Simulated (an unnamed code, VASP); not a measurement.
# One calculation of B, two programs

File INCAR:

```
SYSTEM = B
PREC     = Accurate       ! precision mode
ENCUT    = 600            ! plane-wave cutoff, eV
EDIFF    = 1E-6           ! SCF threshold, eV
ISMEAR   = -1             ! smearing method
SIGMA    = 0.05           ! smearing width, eV
LREAL    = .False.        ! projectors in reciprocal space
LASPH    = .True.         ! aspherical terms in the spheres
NELM     = 80             ! most SCF steps
ALGO     = Normal         ! electronic algorithm
ISIF     = 3              ! what is computed and relaxed
LWAVE    = .False.        ! write WAVECAR
LCHARG   = .False.        ! write CHGCAR
GGA      = PE             ! functional
IBRION   = 2              ! ionic algorithm
NSW      = 100            ! ionic steps
EDIFFG   = -0.005         ! ionic threshold
```

File KPOINTS:

```
Automatic mesh
0
Gamma
  18 18 18
  0 0 0
```

The input POSCAR:

```
B
1.0
    2.2322827293      0.0000000000      0.0000000000
    0.0000000000      2.2322827293      0.0000000000
    0.0000000000      0.0000000000      2.2322827293
B
1
Direct
    0.0000000000      0.0000000000      0.0000000000
```

Input for the unnamed code:

```yaml
crystal:
  lattice:
    - [2.2322827293, 0.0, 0.0]
    - [0.0, 2.2322827293, 0.0]
    - [0.0, 0.0, 2.2322827293]
  atoms:
    - { symbol: B, position: [0.0, 0.0, 0.0] }
kpoints:
  mp_grid: { grid: [18, 18, 18] }
scf:
  occupations: { method: fermi_dirac, width: 0.05 }
hamiltonian:
  xc: pbe
  pseudopotentials: { kind: paw }
output:
  forces: true
  stress: true
relax:
  f_tol: 0.005
  max_steps: 80
  cell: {}
```

Alike in both runs: task relaxation of cell and atoms; functional PBE; k mesh 18 × 18 × 18; occupations fermi-dirac, width 0.05 eV; no spin polarisation.

|  | VASP | unnamed code |
| --- | --- | --- |
| version | VASP 6.6.1 | unnamed code |
| potentials or method | VASP PAW PBE potentials, release 64 (B) | PAW with the unnamed code's default frozen-core files, scalar-relativistic |
| plane-wave cutoff (eV) | 600 | 420 |
| valence electrons in the cell | 3 | 3 |

The unnamed code gave:

| Item | Value |
| --- | --- |
| relaxed volume (Å³/atom) | 6.70 |
| relaxed cell length with the largest relative difference (Å) | 1.886 |

**Question.** Which values does VASP return?

**Answer.** Relaxed volume (Å³/atom): 6.71; relaxed cell length with the largest relative difference (Å): 1.886.

Noted on VASP's run: the volume moved by over 15 %.
